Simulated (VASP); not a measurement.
# Be2Sn (Fm-3m) in VASP: notebook, part 2 of 2

VASP 6.6.1. Earlier steps stand in the parts before.

**3. Single point, PBE-based screened hybrid with 5 % exact exchange**

POSCAR

```
Be2Sn
1.0
    0.0000000000      2.9015655568      2.9015655568
    2.9015655568      0.0000000000      2.9015655568
    2.9015655568      2.9015655568      0.0000000000
Sn Be
1 2
Direct
    0.0000000000      0.0000000000      0.0000000000
    0.2500000000      0.2500000000      0.2500000000
    0.7500000000      0.7500000000      0.7500000000
```

INCAR.step1

```
SYSTEM = Be2Sn
ALGO = Normal ; EDIFF = 1E-5
ENCUT = 520 ; GGA = PE
GGA_COMPAT = .FALSE. ; ISIF = 2
ISMEAR = -1 ; LASPH = .TRUE.
LCHARG = .FALSE. ; LREAL = .FALSE.
LWAVE = .TRUE. ; NBANDS = 16
NELM = 120 ; PREC = Accurate
SIGMA = 0.02
```

INCAR.step2

```
SYSTEM = Be2Sn
AEXX = 0.05 ; ALGO = Normal
EDIFF = 1E-6 ; ENCUT = 520
GGA = PE ; GGA_COMPAT = .FALSE.
HFSCREEN = 0.2078 ; ISIF = 2
ISMEAR = -1 ; ISTART = 1
LASPH = .TRUE. ; LCHARG = .FALSE.
LHFCALC = .TRUE. ; LREAL = .FALSE.
LWAVE = .FALSE. ; NBANDS = 16
NELM = 120 ; PREC = Accurate
PRECFOCK = Normal ; SIGMA = 0.02
```

KPOINTS

```
k-points
0
G
  4 4 4
  0 0 0
```

Potentials or basis: VASP PAW PBE potentials, release 64 (Sn_d, Be).

Run with:

```console
$ cat potpaw_PBE.64/Sn_d/POTCAR potpaw_PBE.64/Be/POTCAR > POTCAR
$ cp INCAR.step1 INCAR
$ mpirun -np 1 vasp_std > vasp.out
$ cp INCAR.step2 INCAR
$ mpirun -np 1 vasp_std > vasp.out
```

OUTCAR:

```text
SYSTEM = Be2Sn
   AEXX = 0.05
   EDIFF = 1E-6
   ENCUT = 520
   GGA = PE
   HFSCREEN = 0.2078
   ISIF = 2
   ISMEAR = -1
   ISTART = 1
   LASPH = .TRUE.
   LHFCALC = .TRUE.
   LREAL = .FALSE.
   NELM = 120
   PREC = Accurate
   PRECFOCK = Normal

 ion  position               nearest neighbor table
   1  0.000  0.000  0.000-   2 2.51   3 2.51   3 2.51   3 2.51   3 2.51   2 2.51   2 2.51   2 2.51

   2  0.250  0.250  0.250-   1 2.51   1 2.51   1 2.51   1 2.51
   3  0.750  0.750  0.750-   1 2.51   1 2.51   1 2.51   1 2.51

  LATTYP: Found a face centered cubic cell.
 ALAT       =     5.8031311136

  Lattice vectors:

 A1 = (   0.0000000000,   2.9015655568,   2.9015655568)
 A2 = (   2.9015655568,   0.0000000000,   2.9015655568)
 A3 = (   2.9015655568,   2.9015655568,   0.0000000000)

Analysis of symmetry for initial positions (statically):
=====================================================================
 Subroutine PRICEL returns:
 Original cell was already a primitive cell.

 Routine SETGRP: Setting up the symmetry group for a
 face centered cubic supercell.
[... 159 lines left out ...]

 E-fermi :   6.6471     XC(G=0):  -9.5117

 val. band max:        6.4140517482   @ k =   0.5000   0.5000   0.0000
 cond. band min:       6.8940595752   @ k =   0.2500   0.2500   0.0000
 fundamental gap:      0.4800078270
 Fermi energy:         6.6471239094

 k-point     1 :       0.0000    0.0000    0.0000
  band No.  band energies     occupation
      1     -15.1566      2.00000
      2     -15.1566      2.00000
      3     -15.1566      2.00000
      4     -15.0696      2.00000
      5     -15.0696      2.00000
      6      -4.6353      2.00000
[... 129 lines left out ...]
      3     -15.1124      2.00000
      4     -15.0787      2.00000
      5     -15.0620      2.00000
      6      -1.4347      2.00000
[... 8 lines left out ...]
     15      14.2555      0.00000
     16      18.4856      0.00000

------------------------ aborting loop because EDIFF is reached ----------------------------------------

  FORCE on cell =-STRESS in cart. coord.  units (eV):
  Direction    XX          YY          ZZ          XY          YZ          ZX
  --------------------------------------------------------------------------------------
  -------------------------------------------------------------------------------------
  Total       -0.0793373     -0.0793373     -0.0793373     -0.0000000     -0.0000000      0.0000000
  in kB       -2.6017215     -2.6017215     -2.6017215     -0.0000000     -0.0000000      0.0000000
  external PRESSURE =      -2.6017215 kB  Pullay stress =       0.0000000 kB

 VOLUME and BASIS-vectors are now :
 -----------------------------------------------------------------------------
  energy-cutoff  :      520.00
  volume of cell :       48.86
      direct lattice vectors                 reciprocal lattice vectors
     0.000000000  2.901565557  2.901565557    -0.172320766  0.172320766  0.172320766
     2.901565557  0.000000000  2.901565557     0.172320766 -0.172320766  0.172320766
     2.901565557  2.901565557  0.000000000     0.172320766  0.172320766 -0.172320766

 POSITION                                       TOTAL-FORCE (eV/Angst)
 -----------------------------------------------------------------------------------
      0.00000      0.00000      0.00000         0.000000      0.000000      0.000000
      1.45078      1.45078      1.45078        -0.000000     -0.000000     -0.000000
      4.35235      4.35235      4.35235         0.000000      0.000000      0.000000
 -----------------------------------------------------------------------------------
    total drift:                               -0.000000      0.000000     -0.000000

  FREE ENERGIE OF THE ION-ELECTRON SYSTEM (eV)
  ---------------------------------------------------
  free  energy   TOTEN  =        -9.7354705099 eV

  energy  without entropy=       -9.7354700863  energy(sigma->0) =       -9.73547030
```

OUTCAR.step1:

```text
SYSTEM = Be2Sn
   EDIFF = 1E-5
   ENCUT = 520
   GGA = PE
   ISIF = 2
[... 360 lines left out ...]
      0.00000      0.00000      0.00000        -0.000000     -0.000000      0.000000
      1.45078      1.45078      1.45078        -0.000000     -0.000000      0.000000
      4.35235      4.35235      4.35235         0.000000      0.000000     -0.000000
 -----------------------------------------------------------------------------------
    total drift:                                0.000000     -0.000000      0.000000

  FREE ENERGIE OF THE ION-ELECTRON SYSTEM (eV)
  ---------------------------------------------------
  free  energy   TOTEN  =        -9.5827250947 eV

  energy  without entropy=       -9.5827245150  energy(sigma->0) =       -9.58272480
```

OSZICAR.step1:

```text
N       E                     dE             d eps       ncg     rms          rms(c)
DAV:   1     0.104584916343E+03    0.10458E+03   -0.84326E+03   256   0.139E+03
DAV:   2    -0.933902443878E+00   -0.10552E+03   -0.10133E+03   280   0.361E+02
DAV:   3    -0.944292624680E+01   -0.85090E+01   -0.84798E+01   320   0.842E+01
DAV:   4    -0.965637273710E+01   -0.21345E+00   -0.21340E+00   328   0.144E+01
DAV:   5    -0.966390050067E+01   -0.75278E-02   -0.75277E-02   368   0.256E+00    0.361E+00
DAV:   6    -0.960201879344E+01    0.61882E-01   -0.49233E-02   336   0.329E+00    0.205E+00
DAV:   7    -0.958189849067E+01    0.20120E-01   -0.33075E-02   344   0.253E+00    0.221E-01
DAV:   8    -0.958243988813E+01   -0.54140E-03   -0.40522E-03   312   0.717E-01    0.803E-02
DAV:   9    -0.958269431340E+01   -0.25443E-03   -0.30362E-04   304   0.120E-01    0.105E-02
DAV:  10    -0.958272063829E+01   -0.26325E-04   -0.30320E-05   328   0.425E-02    0.519E-03
DAV:  11    -0.958272509474E+01   -0.44564E-05   -0.76572E-06   248   0.191E-02
   1 F= -.95827251E+01 E0= -.95827248E+01  d E =-.579704E-06
```

It took 3.3 min on 1 thread of Intel Xeon 8481C, shared host; peak memory 0.29 GiB.

Results:

```
Free energy            : -9.7355 eV
Pressure               : -0.3 GPa
Band gap on the k mesh : zero (bands 9 and 10 overlap by 1.28 eV)
```

Caveat: the k points lie up to 0.47 Å⁻¹ apart, too coarse for converged energies and pressures of a metal; the structure was generated, so it needn't be the stable form of Be2Sn; the PAW data sets were made with another functional, which shifts forces and pressure a little; spin-orbit coupling is left out, which moves the levels of the heavy elements.

The gap in the log of VASP goes by the Fermi energy; the results here count the filled bands.